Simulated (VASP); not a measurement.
A run of VASP 6.6.1 is set up as follows.

The input INCAR:

```
SYSTEM = Te
PREC = Accurate
ENCUT = 520
EDIFF = 1E-6
ISMEAR = -1
SIGMA = 0.05
LREAL = .False.
LASPH = .True.
NELM = 100
ALGO = Normal
ISIF = 2
LWAVE = .False.
LCHARG = .False.
GGA = PE
NBANDS = 9
```

Contents of KPOINTS:

```
regular mesh
0
Gamma
  14 14 14
  0 0 0
```

Contents of POSCAR:

```
Te
1.0
   -1.9452744824      1.9452744824      1.9452744824
    1.9452744824     -1.9452744824      1.9452744824
    1.9452744824      1.9452744824     -1.9452744824
Te
1
Direct
    0.0000000000      0.0000000000      0.0000000000
```

Potentials or basis: VASP PAW PBE potentials, release 64 (Te).

The run is started by

```sh
$ cat potpaw_PBE.64/Te/POTCAR > POTCAR
$ mpirun -np 1 vasp_std > vasp.out
```

(1) Predict the band gap on the k mesh.

(2) Estimate the pressure.

Answers

(1) zero (band 3 reaches 10.19 eV, above the bottom of band 4 at 4.56 eV).

(2) -1.6 GPa.

Caveat: spin-orbit coupling is left out, which moves the levels of the heavy elements.

Cost: the PBE single point behind this took 8.7 s of wall time on one MPI rank of Intel Xeon 6975P-C (Granite Rapids). The host was shared with other jobs, which can slow a run.
